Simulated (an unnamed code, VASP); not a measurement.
# Two plane-wave programs on Y

INCAR

```
PREC = Accurate
ENCUT = 520
EDIFF = 1E-7
ISMEAR = 0
SIGMA = 0.15
LREAL = F
LASPH = T
NELM = 80
ALGO = Fast
ISIF = 2
LWAVE = F
LCHARG = F
GGA = PS
NBANDS = 18
```

File KPOINTS:

```
regular mesh
0
Gamma
  18 18 8
```

POSCAR

```
Y
1.0
    3.8340741989      0.0000000000      0.0000000000
   -1.9170370994      3.3204056563      0.0000000000
    0.0000000000      0.0000000000      6.0347700000
Y
2
Direct
    0.3333333333      0.6666666667      0.2500000000
    0.6666666667      0.3333333333      0.7500000000
```

Input for the unnamed code:

```yaml
crystal:
  lattice:
    - [3.8340741989, 0.0, 0.0]
    - [-1.9170370994, 3.3204056563, 0.0]
    - [0.0, 0.0, 6.03477]
  atoms:
    - { symbol: "Y", position: [0.3333333333, 0.6666666667, 0.25] }
    - { symbol: "Y", position: [0.6666666667, 0.3333333333, 0.75] }
basis:
  ecutwfc: 420
kpoints:
  mp_grid: { grid: [18, 18, 8] }
hamiltonian:
  xc: pbesol
scf:
  occupations: { method: gaussian, width: 0.15 }
output:
  forces: true
  stress: true
  eigenvalues: true
  write_density: true
  write_potential: true
  elf: true
  volumetric_format: npy
```

Change from the starting cell: strain +0.050 along x and y, +0.050 along z, atoms carried along.

Alike in both runs: task single point; functional PBEsol; k mesh 18 × 18 × 8; occupations gaussian, width 0.15 eV; no spin polarisation.

```csv
,VASP,unnamed code
version,VASP 6.6.1,unnamed code
potentials or method,"VASP PAW PBE potentials, release 64 (Y_sv)","scalar-relativistic, plane waves, PAW"
plane-wave cutoff (eV),520,420
valence electrons in the cell,22,22
```

```csv
,VASP,unnamed code,unnamed code less VASP
gap on the k mesh at the Fermi level (eV),none,none,-
pressure (GPa),-6.4,-6.3,+0.05
"traceless stress, the component that is largest in VASP (GPa)",-0.34,-0.34,+0.002
```

VASP's potentials were made for PBE, not for PBEsol. A gap of «none» marks a metal or a gap that the smearing closes. With one functional, cell and mesh, what is left measures potentials, basis and numerics.

Run times:

- unnamed code: 10 s of wall time on 1 thread of an Arm Neoverse V2, started by `dft run input.yaml --threads 1 --pin off --max-ram 2560MiB --backend cpu --events-out ev --progress --plain --runs-dir out`.

Each run was timed once on a shared host, so it is rough. A run may also have computed things that aren't shown. The unnamed code was a development build.
